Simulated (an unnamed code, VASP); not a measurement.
This is a calculation of Hf2N for VASP 6.6.1.

POSCAR

```
Hf2N
1.0
    0.0000000000      3.0865200000      3.0865200000
    3.0865200000      0.0000000000      3.0865200000
    3.0865200000      3.0865200000      0.0000000000
Hf N
2 1
Direct
    0.2500000000      0.2500000000      0.2500000000
    0.0000000000      0.0000000000      0.0000000000
    0.7500000000      0.7500000000      0.7500000000
```

Contents of INCAR.step1:

```
  PREC = Accurate
  ENCUT = 520
  EDIFF = 1E-5
  ISMEAR = -1
  SIGMA = 0.05
  LREAL = F
  LASPH = T
  NELM = 80
  ALGO = Normal
  ISIF = 2
  LWAVE = T
  LCHARG = F
  GGA = PE
  NBANDS = 20
```

The input INCAR.step2:

```
  PREC = Accurate
  ENCUT = 520
  EDIFF = 1E-7
  ISMEAR = -1
  SIGMA = 0.05
  LREAL = F
  LASPH = T
  NELM = 80
  ALGO = Normal
  ISIF = 2
  LWAVE = F
  LCHARG = F
  GGA = PE
  LHFCALC = T
  AEXX = 0.25
  HFSCREEN = 0.2
  PRECFOCK = Normal
  ISTART = 1
  NBANDS = 20
```

The input KPOINTS:

```
Automatic mesh
0
Gamma
  4 4 4
```

Potentials or basis: VASP PAW PBE potentials, release 64 (Hf_pv, N).

The run is started by

```bash
$ cat potpaw_PBE.64/Hf_pv/POTCAR potpaw_PBE.64/N/POTCAR > POTCAR
$ cp INCAR.step1 INCAR
$ mpirun -np 1 vasp_std > vasp.out
$ cp INCAR.step2 INCAR
$ mpirun -np 1 vasp_std > vasp.out
```

Problem. Translate it to the unnamed code. Potentials there: unnamed-code PAW.

Solution. As run (the cutoff follows the program's own potentials):

Contents of input:

```
crystal:
  lattice:
    - [0.0, 3.08652, 3.08652]
    - [3.08652, 0.0, 3.08652]
    - [3.08652, 3.08652, 0.0]
  atoms:
    - { symbol: Hf, position: [0.25, 0.25, 0.25] }
    - { symbol: Hf, position: [0.0, 0.0, 0.0] }
    - { symbol: "N", position: [0.75, 0.75, 0.75] }
hamiltonian:
  xc: { exchange: pbe, correlation: pbe, exx: { coeff: 0.25, omega: 0.2 } }
  pseudopotentials: { kind: paw }
kpoints:
  mp_grid: { grid: [4, 4, 4] }
scf:
  occupations: { method: fermi_dirac, width: 0.05 }
output:
  forces: true
  stress: true
  eigenvalues: true
```

Both were run:

|  | VASP | unnamed code | unnamed code less VASP |
| --- | --- | --- | --- |
| gap on the k mesh at the Fermi level (eV) | none | none | - |
| pressure (GPa) | -2.7 | -1.2 | +1.48 |

VASP's potentials were made for PBE, not for PBE-based screened hybrid. A gap of «none» marks a metal or a gap that the smearing closes. VASP's potentials hold 25 valence electrons a cell and the unnamed code's 57, so a difference there can come from the potentials and not from the codes.

The k mesh is coarse, so the values compare programs but aren't converged. Neither program's run includes spin-orbit coupling.

Time and hardware:

|  | VASP | unnamed code |
| --- | --- | --- |
| wall time | not given | 25 s |
| run on | 1 core | 2 threads |
| processor | Intel Xeon Platinum 8488C (Sapphire Rapids) | AMD EPYC 7R13 (Zen 3) |
| GPUs | none | 1 NVIDIA H100 GPU |
| launch command | `mpirun -np 1 vasp_std > vasp.out` | not recorded |

Each run was timed once on a host shared with other jobs, which can slow it. A time includes anything else that the run computed. The unnamed code was a development build.
